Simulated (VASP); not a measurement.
# MgSe (b) (F-43m) in VASP: further runs

Runs on MgSe (b). Level: PBEsol. Tasks: single point.

Everything below comes from runs of VASP 6.6.1. Logs are shortened: lines on timing, memory, paths and dates and some standing lists are left out, and cuts for length are marked.

## (1) The cell of the first run

Symmetry: F-43m, No. 216, cubic system. Conventional cell: a = 5.938 Å, b = 5.938 Å, c = 5.938 Å, α = 90.00°, β = 90.00°, γ = 90.00°. Within 3.4 Å of Mg (site symmetry -43m) lie 4 Se at 2.57 Å. Within 3.4 Å of Se (site symmetry -43m) lie 4 Mg at 2.57 Å.

## (2) Single point, PBEsol

File INCAR:

```
PREC = Accurate ; ENCUT = 600
EDIFF = 1E-6 ; ISMEAR = 0
SIGMA = 0.1 ; LREAL = False
LASPH = True ; NELM = 120
ALGO = Normal ; ISIF = 2
LWAVE = False ; LCHARG = False
GGA = PS ; NBANDS = 16
GGA_COMPAT = False
```

File KPOINTS:

```
Automatic mesh
0
Gamma
  4 4 4
```

File POSCAR:

```
MgSe
1.0
    4.1986978049      0.0000000000      0.0000000000
    0.0000000000      5.9378553800      0.0000000000
    0.0000000000      0.0000000000      4.1986978049
Mg Se
2 2
Direct
    0.0000000000      0.0000000000      0.0000000000
    0.5000000000      0.5000000000      0.5000000000
    0.0000000000      0.2500000000      0.5000000000
    0.5000000000      0.7500000000      0.0000000000
```

Potentials or basis: VASP PAW PBE potentials, release 64 (Mg, Se).

Run with:

```bash
$ cat potpaw_PBE.64/Mg/POTCAR potpaw_PBE.64/Se/POTCAR > POTCAR
$ mpirun -np 1 vasp_std > vasp.out
```

OUTCAR:

```text
PREC = Accurate
   ENCUT = 600
   EDIFF = 1E-6
   ISMEAR = 0
   LREAL = False
   LASPH = True
   NELM = 120
   ISIF = 2
   GGA = PS

 ion  position               nearest neighbor table
   1  0.000  0.000  0.000-   3 2.57   4 2.57   3 2.57   4 2.57
   2  0.500  0.500  0.500-   3 2.57   4 2.57   4 2.57   3 2.57
   3  0.000  0.250  0.500-   1 2.57   2 2.57   1 2.57   2 2.57
   4  0.500  0.750  0.000-   1 2.57   2 2.57   2 2.57   1 2.57

  LATTYP: Found a simple tetragonal cell.
 ALAT       =     4.1986978049
 C/A-ratio  =     1.4142135624

  Lattice vectors:

 A1 = (  -4.1986978049,   0.0000000000,   0.0000000000)
 A2 = (   0.0000000000,   0.0000000000,   4.1986978049)
 A3 = (   0.0000000000,   5.9378553800,   0.0000000000)

Analysis of symmetry for initial positions (statically):
=====================================================================
 Subroutine PRICEL returns following result:

  LATTYP: Found a face centered cubic cell.
 ALAT       =     5.9378553800

  Lattice vectors:

 A1 = (  -2.0993489025,   2.9689276900,   2.0993489025)
 A2 = (   0.0000000000,   0.0000000000,   4.1986978049)
 A3 = (   2.0993489025,   2.9689276900,   2.0993489025)

   2 primitive cells build up your supercell.

 Routine SETGRP: Setting up the symmetry group for a
 simple tetragonal supercell.

 Subroutine GETGRP returns: Found  8 space group operations
 (whereof  8 operations were pure point group operations)
 out of a pool of 16 trial point group operations.

The static configuration has the point symmetry D_2d.

Analysis of symmetry for dynamics (positions and initial velocities):
=====================================================================
 Subroutine PRICEL returns following result:

  LATTYP: Found a face centered cubic cell.
 ALAT       =     5.9378553800

  Lattice vectors:

 A1 = (  -2.0993489025,   2.9689276900,   2.0993489025)
 A2 = (   0.0000000000,   0.0000000000,   4.1986978049)
 A3 = (   2.0993489025,   2.9689276900,   2.0993489025)

   2 primitive cells build up your supercell.

 Routine SETGRP: Setting up the symmetry group for a
 simple tetragonal supercell.

 Subroutine GETGRP returns: Found  8 space group operations
 (whereof  8 operations were pure point group operations)
 out of a pool of 16 trial point group operations.

The dynamic configuration has the point symmetry D_2d.

 Subroutine INISYM returns: Found  8 space group operations
 (whereof  8 operations are pure point group operations),
 and found     2 'primitive' translations

----------------------------------------------------------------------------------------

                                     Primitive cell

  volume of cell :      52.3394

  direct lattice vectors                    reciprocal lattice vectors
    -2.099348902  2.968927690  2.099348902    -0.238169082  0.168410973  0.000000000
     0.000000000  0.000000000  4.198697805    -0.000000000 -0.168410973  0.238169082
     2.099348902  2.968927690  2.099348902     0.238169082  0.168410973  0.000000000

  length of vectors
     4.198697805  4.198697805  4.198697805     0.291696361  0.291696361  0.291696361

  position of ions in fractional coordinates (direct lattice)
     0.000000000  0.000000000  0.000000000
     0.250000000  0.250000000  0.250000000

  ion indices of the primitive-cell ions
   primitive index   ion index
                 1           1
                 2           3

----------------------------------------------------------------------------------------

 KPOINTS: Automatic mesh

Automatic generation of k-mesh.
 Grid dimensions read from file:
 generate k-points for:    4    4    4

 Generating k-lattice:

  Cartesian coordinates                     Fractional coordinates (reciprocal lattice)
     0.059542270  0.000000000  0.000000000     0.250000000  0.000000000  0.000000000
     0.000000000  0.042102743  0.000000000     0.000000000  0.250000000  0.000000000
     0.000000000  0.000000000  0.059542270     0.000000000  0.000000000  0.250000000

  Length of vectors
     0.059542270  0.042102743  0.059542270

  Shift w.r.t. Gamma in fractional coordinates (k-lattice)
     0.000000000  0.000000000  0.000000000

 Subroutine IBZKPT returns following result:
 ===========================================

 Found     18 irreducible k-points:

 Following reciprocal coordinates:
            Coordinates               Weight
  0.000000  0.000000  0.000000      1.000000
  0.250000  0.000000  0.000000      4.000000
  0.500000  0.000000  0.000000      2.000000
  0.000000  0.250000  0.000000      2.000000
  0.250000  0.250000  0.000000      8.000000
  0.500000  0.250000  0.000000      4.000000
[... 10 lines left out ...]
  0.500000  0.250000  0.500000      2.000000
  0.500000  0.500000  0.500000      1.000000
   k-points           NKPTS =     18   k-points in BZ     NKDIM =     18   number of bands    NBANDS=     16
   number of dos      NEDOS =    301   number of ions     NIONS =      4
   total plane-waves  NPLWV =  62208
   dimension x,y,z NGX =    36 NGY =   48 NGZ =   36
   dimension x,y,z NGXF=    72 NGYF=   96 NGZF=   72
   ions per type =               2   2
   NGX,Y,Z   is equivalent  to a cutoff of  14.25, 13.44, 14.25 a.u.
   NGXF,Y,Z  is equivalent  to a cutoff of  28.51, 26.88, 28.51 a.u.
 SYSTEM =  unknown system
   PREC   = accura    normal or accurate (medium, high low for compatibility)
   ISTART =      0    job   : 0-new  1-cont  2-samecut
   ICHARG =      2    charge: 1-file 2-atom 10-const
   ISPIN  =      1    spin polarized calculation?
   LNONCOLLINEAR =      F non collinear calculations
   LSORBIT =      F    spin-orbit coupling
   LASPH  =      T    aspherical Exc in radial PAW
   ENCUT  =  600.0 eV  44.10 Ry    6.64 a.u.   8.39 11.86  8.39*2*pi/ulx,y,z
   NELM   =    120;   NELMIN=  2; NELMDL= -5     # of ELM steps
   EDIFF  = 0.1E-05   stopping-criterion for ELM
   LREAL  =      F    real-space projection
   EDIFFG = 0.1E-04   stopping-criterion for IOM
   NSW    =      0    number of steps for IOM
   IBRION =     -1    ionic relax: 0-MD 1-quasi-New 2-CG
   NFREE  =      0    steps in history (QN), initial steepest desc. (CG)
   ISIF   =      2    stress and relaxation
   ISYM   =      2    0-nonsym 1-usesym 2-fastsym
   POTIM  = 0.5000    time-step for ionic-motion
   TEBEG  =    0.0;   TEEND  =   0.0 temperature during run
   PSTRESS=    0.0 pullay stress
   NELECT =      16.0000    total number of electrons
   NUPDOWN=      -1.0000    fix difference up-down
   EMIN   =  10.00;   EMAX   =-10.00  energy-range for DOS
   EFERMI =   0.00;   METHOD = LEGACY
   ISMEAR =     0;   SIGMA  =   0.10  broadening in eV -4-tet -1-fermi 0-gaus
   EFERMI_NEDOS =   21; number of points for ismear=-14 and -15
   IALGO  =     38    algorithm
   IMIX   =      4    mixing-type and parameters
     AMIX     =   0.40;   BMIX     =  1.00
     AMIX_MAG =   1.60;   BMIX_MAG =  1.00
  volume/ion in A,a.u.               =      26.17       176.60
  Fermi-wavevector in a.u.,A,eV,Ry     =   0.875310  1.654096 10.424342  0.766168
  Thomas-Fermi vector in A             =   1.994963
   LORBIT       =      0    0 simple, 1 ext, 2 COOP (PROOUT), +10 PAW based schemes
   GGA     = PS    functional components
   LHFCALC =     F    Hartree Fock is set to
   AEXX    =    0.0000 exact exchange contribution
   IVDW    =     0    specifies the selected vdW correction
   LEPSILON=     F    determine dielectric tensor
   LRPA    =     F    only Hartree local field effects (RPA)
 non-spin polarized calculation
 Gauss-broadening in eV      SIGMA  =   0.10
  energy-cutoff  :      600.00
  volume of cell :      104.68
 maximum number of plane-waves:      3531
 NGX is ok and might be reduce to    36
   NGX = 17   NGY = 23   NGZ = 17

 number of electron      16.0000000 magnetization

 Free energy of the ion-electron system (eV)
  ---------------------------------------------------
  ext. energy  EPLUGINS =         0.00000000
  ---------------------------------------------------
  free energy    TOTEN  =       -15.99641441 eV

  energy without entropy =      -15.99641441  energy(sigma->0) =      -15.99641441

 E-fermi :   1.0637     XC(G=0):  -8.3692

 val. band max:        0.6126562817   @ k =   0.0000   0.0000   0.0000
 cond. band min:       3.1303561337   @ k =   0.0000   0.0000   0.0000
 fundamental gap:      2.5176998521
 Fermi energy:         1.0636826503

 k-point     1 :       0.0000    0.0000    0.0000
  band No.  band energies     occupation
      1     -11.0254      2.00000
      2     -10.2727      2.00000
      3      -2.3655      2.00000
      4      -0.5145      2.00000
      5      -0.5145      2.00000
      6       0.6117      2.00000
[... 8 lines left out ...]
     15      10.8667      0.00000
     16      10.8671      0.00000

 k-point     2 :       0.2500    0.0000    0.0000
  band No.  band energies     occupation
      1     -10.8383      2.00000
      2     -10.2846      2.00000
      3      -2.0569      2.00000
      4      -1.3658      2.00000
      5      -0.8429      2.00000
      6      -0.2829      2.00000
[... 8 lines left out ...]
     15       9.4054      0.00000
     16       9.6320      0.00000

 k-point     3 :       0.5000    0.0000    0.0000
  band No.  band energies     occupation
      1     -10.4703      2.00000
      2     -10.4703      2.00000
      3      -1.9751      2.00000
      4      -1.9751      2.00000
      5      -0.8976      2.00000
      6      -0.8976      2.00000
[... 8 lines left out ...]
     15       8.5193      0.00000
     16       8.5193      0.00000

 k-point     4 :       0.0000    0.2500    0.0000
  band No.  band energies     occupation
      1     -10.9268      2.00000
      2     -10.3965      2.00000
      3      -2.0875      2.00000
      4      -0.3787      2.00000
      5      -0.3787      2.00000
      6      -0.1969      2.00000
[... 8 lines left out ...]
     15       9.2702      0.00000
     16       9.8537      0.00000

 k-point     5 :       0.2500    0.2500    0.0000
  band No.  band energies     occupation
      1     -10.7612      2.00000
      2     -10.3697      2.00000
      3      -2.1946      2.00000
      4      -1.4020      2.00000
      5      -0.8205      2.00000
      6      -0.1736      2.00000
[... 8 lines left out ...]
     15       8.2985      0.00000
     16       9.1377      0.00000

 k-point     6 :       0.5000    0.2500    0.0000
  band No.  band energies     occupation
      1     -10.4640      2.00000
      2     -10.4640      2.00000
      3      -2.3924      2.00000
      4      -2.3924      2.00000
      5      -0.2687      2.00000
      6      -0.2687      2.00000
[... 8 lines left out ...]
     15       8.7817      0.00000
     16       8.7817      0.00000
[... 153 lines left out ...]
 k-point    15 :       0.5000    0.5000    0.2500
  band No.  band energies     occupation
      1     -10.3649      2.00000
      2     -10.3649      2.00000
      3      -2.3144      2.00000
      4      -2.3144      2.00000
      5      -0.8041      2.00000
      6      -0.8041      2.00000
[... 8 lines left out ...]
     15       8.8721      0.00000
     16       8.8721      0.00000

 k-point    16 :       0.5000    0.0000    0.5000
  band No.  band energies     occupation
      1     -10.2728      2.00000
      2     -10.2728      2.00000
      3      -2.3647      2.00000
      4      -2.3647      2.00000
      5      -0.5153      2.00000
      6      -0.5153      2.00000
[... 8 lines left out ...]
     15      11.8094      0.00000
     16      11.8105      0.00000

 k-point    17 :       0.5000    0.2500    0.5000
  band No.  band energies     occupation
      1     -10.2697      2.00000
      2     -10.2697      2.00000
      3      -2.1936      2.00000
      4      -2.1936      2.00000
      5      -0.8550      2.00000
      6      -0.8550      2.00000
[... 8 lines left out ...]
     15      10.0893      0.00000
     16      10.0893      0.00000

 k-point    18 :       0.5000    0.5000    0.5000
  band No.  band energies     occupation
      1     -10.2665      2.00000
      2     -10.2665      2.00000
      3      -1.8907      2.00000
      4      -1.8907      2.00000
      5      -1.3087      2.00000
      6      -1.3087      2.00000
[... 8 lines left out ...]
     15       8.2077      0.00000
     16       8.2077      0.00000

------------------------ aborting loop because EDIFF is reached ----------------------------------------

  FORCE on cell =-STRESS in cart. coord.  units (eV):
  Direction    XX          YY          ZZ          XY          YZ          ZX
  --------------------------------------------------------------------------------------
  -------------------------------------------------------------------------------------
  Total        0.0550383     -0.0632315      0.0550383      0.0000000     -0.0000000      0.0000000
  in kB        0.8423968     -0.9677991      0.8423968      0.0000000     -0.0000000      0.0000000
  external PRESSURE =       0.2389981 kB  Pullay stress =       0.0000000 kB

 VOLUME and BASIS-vectors are now :
 -----------------------------------------------------------------------------
  energy-cutoff  :      600.00
  volume of cell :      104.68
      direct lattice vectors                 reciprocal lattice vectors
     4.198697805  0.000000000  0.000000000     0.238169082  0.000000000  0.000000000
     0.000000000  5.937855380  0.000000000     0.000000000  0.168410973  0.000000000
     0.000000000  0.000000000  4.198697805     0.000000000  0.000000000  0.238169082

 POSITION                                       TOTAL-FORCE (eV/Angst)
 -----------------------------------------------------------------------------------
      0.00000      0.00000      0.00000        -0.000000      0.000000      0.000000
      2.09935      2.96893      2.09935        -0.000000      0.000000      0.000000
      0.00000      1.48446      2.09935        -0.000000     -0.000000      0.000000
      2.09935      4.45339      0.00000         0.000000     -0.000000     -0.000000
 -----------------------------------------------------------------------------------
    total drift:                                0.000000     -0.000000     -0.000000

  FREE ENERGIE OF THE ION-ELECTRON SYSTEM (eV)
  ---------------------------------------------------
  free  energy   TOTEN  =       -15.9964144140 eV

  energy  without entropy=      -15.9964144140  energy(sigma->0) =      -15.99641441
```

Wall time 49 s (1 thread of Intel Xeon 8259CL, shared host); peak memory 0.25 GiB.

Results:

```
Free energy            : -15.9964 eV
Pressure               : 0.0 GPa
Band gap on the k mesh : 2.52 eV
```

Caveat: the PAW data sets were made with another functional, which shifts forces and pressure a little.

## (3) Single point, PBEsol

File INCAR:

```
SYSTEM = MgSe
PREC = Accurate
ENCUT = 600
EDIFF = 1E-6
ISMEAR = 0
SIGMA = 0.02
LREAL = .False.
LASPH = .True.
NELM = 120
ALGO = Normal
ISIF = 2
LWAVE = .False.
LCHARG = .True.
GGA = PS
LELF = .True.
LVHAR = .True.
NBANDS = 16
GGA_COMPAT = .False.
```

File KPOINTS:

```
Automatic mesh
0
Gamma
  6 4 6
  0 0 0
```

POSCAR is that of step 2.

Potentials or basis: VASP PAW PBE potentials, release 64 (Mg, Se).

Run with:

```bash
$ cat potpaw_PBE.64/Mg/POTCAR potpaw_PBE.64/Se/POTCAR > POTCAR
$ mpirun -np 1 vasp_std > vasp.out
```

Run time: 86 s. Hardware: 1 thread of Intel Xeon 8259CL, shared host; peak memory 0.26 GiB.

The run converged. Its results:

| Item | Value |
| --- | --- |
| Free energy | -16.0114 eV |
| Pressure | 0.0 GPa |
| Band gap on the k mesh | 2.52 eV |

Levels at points of the mesh, in eV from the valence-band top:
```
           k point  band 5  band 6  band 7  band 8  band 9  band 10  band 11  band 12
(0.00, 0.00, 0.00)   -1.13    0.00    0.00    0.00    2.52     3.29     4.82     7.07
(0.50, 0.00, 0.00)   -1.51   -1.51   -0.39   -0.39    5.46     5.46     6.24     6.24
(0.00, 0.50, 0.00)   -0.63   -0.63   -0.63   -0.63    4.49     4.49     5.60     5.60
(0.50, 0.50, 0.00)   -0.37   -0.37   -0.37   -0.37    4.14     4.14     6.86     6.86
(0.50, 0.00, 0.50)   -1.13   -1.13   -1.13   -1.13    3.29     3.29     4.82     4.82
(0.50, 0.50, 0.50)   -1.92   -1.92   -1.43   -1.43    5.08     5.08     7.13     7.13
```

Caveat: the PAW data sets were made with another functional, which shifts forces and pressure a little.

## (4) Single point, PBEsol

File INCAR:

```
ALGO = Normal ; EDIFF = 1E-6
ENCUT = 600 ; GGA = PS
GGA_COMPAT = False ; ISIF = 2
ISMEAR = 0 ; LASPH = True
LCHARG = True ; LELF = True
LREAL = False ; LVHAR = True
LWAVE = False ; NBANDS = 16
NELM = 120 ; PREC = Accurate
SIGMA = 0.02
```

File KPOINTS:

```
k-points
0
Gamma
  6 4 6
```

POSCAR is that of step 3.

Run with:

```bash
$ cat potpaw_PBE.64/Mg/POTCAR potpaw_PBE.64/Se/POTCAR > POTCAR
$ mpirun -np 1 vasp_std > vasp.out
```

Run time: 1.8 min. Hardware: 1 thread of Intel Xeon 8259CL, shared host; peak memory 0.26 GiB.

The run converged. Its results:

| Item | Value |
| --- | --- |
| Free energy | -16.0114 eV |
| Pressure | 0.0 GPa |
| Band gap on the k mesh | 2.52 eV |

Levels at points of the mesh, in eV from the valence-band top:
```csv
k point,band 6,band 7,band 8,band 9,band 10,band 11
"(0.00, 0.00, 0.00)",0.00,0.00,0.00,2.52,3.29,4.82
"(0.50, 0.00, 0.00)",-1.51,-0.39,-0.39,5.46,5.46,6.24
"(0.00, 0.50, 0.00)",-0.63,-0.63,-0.63,4.49,4.49,5.60
"(0.50, 0.50, 0.00)",-0.37,-0.37,-0.37,4.14,4.14,6.86
"(0.50, 0.00, 0.50)",-1.13,-1.13,-1.13,3.29,3.29,4.82
"(0.50, 0.50, 0.50)",-1.92,-1.43,-1.43,5.08,5.08,7.13
```

Caveat: the PAW data sets were made with another functional, which shifts forces and pressure a little. A hybrid or GW would open this gap; PBEsol tends to underestimate it.
